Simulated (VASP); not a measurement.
Runs of VASP 6.6.1 on Li. The structure is that of space group P6_3/mmc (No. 194), or close to it. The cells are those of the table. This isn't the form of Li at room conditions, which is bcc.

```csv
cell,smearing,gap on the mesh (eV),pressure (GPa)
"a = 2.995, b = 2.995, c = 4.883 Å, angles 90.0, 90.0, 120.0°, 2 atoms",fermi-dirac 0.05 eV,none,(a)
"a = 2.913, b = 2.913, c = 4.750 Å, angles 90.0, 90.0, 120.0°, 2 atoms",fermi-dirac 0.05 eV,none,1.3
"a = 2.733, b = 2.733, c = 4.457 Å, angles 90.0, 90.0, 120.0°, 2 atoms",fermi-dirac 0.05 eV,none,6.3
"a = 2.726, b = 2.726, c = 4.478 Å, angles 90.0, 90.0, 120.0°, 2 atoms",gaussian 0.005 eV,none,6.3
```

Alike in all rows: task single point; level LDA; potentials or basis VASP PAW LDA potentials, release 64 (Li_sv); no spin polarisation; k mesh 14 × 14 × 8; cutoff (eV) 750.

Task: Fill in the values left out.

Result: (a) -0.1.

Caveats: the cell stands under pressure (at least some runs).

A gap of «none» marks levels without a gap at the run's occupations.

Timing: 4 timed runs behind this (LDA single point; inputs of 2 atoms) needed 28 to 44 s of wall time each, on one MPI rank of Intel Xeon (Emerald Rapids) or Intel Xeon 8481C. Launch command: `mpirun -np 1 vasp_std > vasp.out`. The hosts were shared with other jobs.
